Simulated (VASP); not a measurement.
Set up this calculation in VASP 6.6.1, as the native input.

- Task: single point
- Functional: PBE
- Potentials or basis: VASP PAW PBE potentials, release 64 (Al, O)
- Cutoff: 520 eV
- k mesh: 5 × 5 × 1
- Occupations: gaussian, width 0.1 eV
- Spin: collinear spin, ferromagnetic start
- Starting moments: [0.0, 0.0, 0.0, 0.0, 0.0, 0.0, 0.0, 0.0, 0.0, 0.0, 0.0, 0.0, 2.0] μB
- Dipole correction: yes
- Further INCAR settings: ALGO = Normal; EDIFF = 1e-06; NBANDS = 37

The structure of Al12O lies in POSCAR:

```
Al12O
1.0
    5.7143028096      0.0000000000      0.0000000000
    0.0000000000      5.7143028096      0.0000000000
    0.0000000000      0.0000000000     21.1750228481
Al O
12 1
Direct
    0.2500000000      0.2500000000      0.1889018033
    0.2500000000      0.7500000000      0.1889018033
    0.7500000000      0.2500000000      0.1889018033
    0.7500000000      0.7500000000      0.1889018033
    0.0000000000      0.0000000000      0.2873686073
    0.0000000000      0.5000000000      0.2873686073
    0.5000000000      0.0000000000      0.2873686073
    0.5000000000      0.5000000000      0.2873686073
    0.2500000000      0.2500000000      0.3860691394
    0.2500000000      0.7500000000      0.3860691394
    0.7500000000      0.2500000000      0.3860691394
    0.7500000000      0.7500000000      0.3860691394
    0.2500000000      0.2500000000      0.4545460431
```

The input as run:

INCAR

```
SYSTEM = Al12O
  ALGO = Normal
  DIPOL = 0.5 0.5 0.300
  EDIFF = 1E-6
  ENCUT = 520
  GGA = PE
  IDIPOL = 3
  ISIF = 2
  ISMEAR = 0
  ISPIN = 2
  LASPH = .True.
  LCHARG = .True.
  LDIPOL = .True.
  LELF = .True.
  LORBIT = 11
  LREAL = .False.
  LVACPOTAV = .True.
  LVHAR = .True.
  LWAVE = .False.
  MAGMOM = 0 0 0 0 0 0 0 0 0 0 0 0 2
  NBANDS = 37
  NELM = 150
  PREC = Accurate
  SIGMA = 0.1
```

KPOINTS

```
k-points
0
Gamma
  5 5 1
  0 0 0
```

Potentials or basis: VASP PAW PBE potentials, release 64 (Al, O).

The run is started by

```sh
$ cat potpaw_PBE.64/Al/POTCAR potpaw_PBE.64/O/POTCAR > POTCAR
$ mpirun -np 1 vasp_std > vasp.out
```

Results of the run:

```
Largest force                                         : 12.714 eV/Å
Band gap on the k mesh                                : zero (filled and empty bands overlap)
Net moment                                            : 0.00 μB per cell
Valence electrons inside the program's atomic spheres : Al 0.76, 1.00, 0.75 (each value once); O 5.07
```

It took 7.1 min on 1 thread of Intel(R) Xeon(R) 6975P-C (Granite Rapids) (shared host), peak memory 0.93 GiB.
